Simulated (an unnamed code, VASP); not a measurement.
**Sc3As: VASP beside the unnamed code**

```
CELL_PARAMETERS angstrom
-2.86720 2.86720 2.86720
2.86720 -2.86720 2.86720
2.86720 2.86720 -2.86720
ATOMIC_POSITIONS crystal
Sc 0.00000 0.50000 0.50000
Sc 0.50000 0.00000 0.50000
Sc 0.50000 0.50000 0.00000
As 0.00000 0.00000 0.00000
```

Change from the starting cell: species swapped into the Sb3Au type (Im-3m, No. 229).

Alike in both runs: functional PBE; k mesh 12 × 12 × 12; occupations gaussian, width 0.1 eV; no spin polarisation.

The unnamed code relaxed the structure, and its values are those at the end. VASP's run is a single point on that final structure, the one shown.

```csv
,VASP,unnamed code
version,VASP 6.6.1,unnamed code
potentials or method,"VASP PAW PBE potentials, release 64 (Sc_sv, As)","scalar-relativistic, plane waves, PAW"
plane-wave cutoff (eV),520,420
valence electrons in the cell,38,48
```

The unnamed code gave:

```
gap on the k mesh at the Fermi level (eV) : none
pressure (GPa)                            : 0.0
```

Problem. Estimate VASP's values.

Solution. gap on the k mesh at the Fermi level (eV): none; pressure (GPa): 0.1.

A gap of «none» marks a metal or a gap that the smearing closes. VASP's potentials hold 38 valence electrons a cell and the unnamed code's 48, so a difference there can come from the potentials and not from the codes.

How long it took:

|  | VASP | unnamed code |
| --- | --- | --- |
| wall time | not given | 13 s |
| run on | 1 core | 1 thread |
| processor | Intel Xeon Platinum 8488C (Sapphire Rapids) | Intel Xeon 6975P-C (Granite Rapids) |
| launch command | `mpirun -np 1 vasp_std > vasp.out` | `dft run input.yaml --threads 1 --pin off --max-ram 2560MiB --backend cpu --events-out ev --progress --plain --runs-dir out` |

Each time is that of a single run on a shared host, so it is rough. The unnamed code's time covers its whole relaxation, of 2 steps. The unnamed code was a development build.
